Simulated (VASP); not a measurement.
BaTiO3, 5 atoms in the cell. Symmetry: Pm-3m, No. 221, cubic system. Conventional cell: a = 3.970 Å, b = 3.970 Å, c = 3.970 Å, α = 90.00°, β = 90.00°, γ = 90.00°. Within 3.7 Å of Ba (site symmetry m-3m) lie 12 O at 2.81 Å and 8 Ti at 3.44 Å. O (site symmetry 4/mmm) has 2 Ti at 1.99 Å within 2.6 Å. Ti (site symmetry m-3m) has 6 O at 1.99 Å within 2.6 Å. 

* Program: VASP 6.6.1
* Task: single point
* Functional: PBEsol
* Potentials or basis: VASP PAW PBE potentials, release 64 (Ba_sv, O, Ti_sv)
* Cutoff: 600 eV
* k mesh: 4 × 4 × 4
* Occupations: gaussian, width 0.1 eV
* Spin: no spin polarisation
* Dipole correction: no
* Further INCAR settings: ALGO = Normal; EDIFF = 1e-06; NBANDS = 28

Potentials or basis: VASP PAW PBE potentials, release 64 (Ba_sv, O, Ti_sv).

Command:

```bash
$ cat potpaw_PBE.64/Ba_sv/POTCAR potpaw_PBE.64/O/POTCAR potpaw_PBE.64/Ti_sv/POTCAR > POTCAR
$ mpirun -np 1 vasp_std > vasp.out
```

Hardware: 1 thread of Intel Xeon 8481C, with other jobs on the host.

Q: How long does it take, and how much memory?

A: Run time: 22 s on 1 thread of Intel Xeon 8481C, on a shared host, peak memory 0.18 GiB. Counts: scf iterations 16, k points 10.
